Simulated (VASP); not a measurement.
Input of a VASP 6.6.1 run:

The input INCAR:

```
SYSTEM = Mn
  PREC = Accurate
  ENCUT = 520
  EDIFF = 1E-6
  ISMEAR = -1
  SIGMA = 0.1
  LREAL = .False.
  LASPH = .True.
  NELM = 100
  ALGO = Normal
  ISIF = 2
  LWAVE = .False.
  LCHARG = .True.
  GGA = PE
  LELF = .True.
  LVHAR = .True.
  NBANDS = 34
```

The input KPOINTS:

```
regular mesh
0
Gamma
  16 16 5
  0 0 0
```

The input POSCAR:

```
Mn
1.0
    2.4513283740      0.0000000000      0.0000000000
   -1.2256641870      2.1229126449      0.0000000000
    0.0000000000      0.0000000000      7.9098494474
Mn
4
Direct
    1.0000000000      1.0000000000      0.0000000000
    1.0000000000      1.0000000000      0.5000000000
    0.3333333333      0.6666666667      0.2500000000
    0.6666666667      0.3333333333      0.7500000000
```

Potentials or basis: VASP PAW PBE potentials, release 64 (Mn_pv).

Run with:

```sh
$ cat potpaw_PBE.64/Mn_pv/POTCAR > POTCAR
$ mpirun -np 1 vasp_std > vasp.out
```

(1) What does it give for the band gap on the k mesh?

(2) What does it give for the pressure?

## Answers

(1) zero (bands 26 and 27 overlap by 2.33 eV).

(2) 12.4 GPa.

Caveat: the cell stands under pressure; the run has no spin polarisation.

The PBE single point behind this (4 atoms in its input) took 56 s of wall time on one MPI rank of AMD EPYC 9R45 (Zen 5). The host was shared with other jobs, which can slow a run.
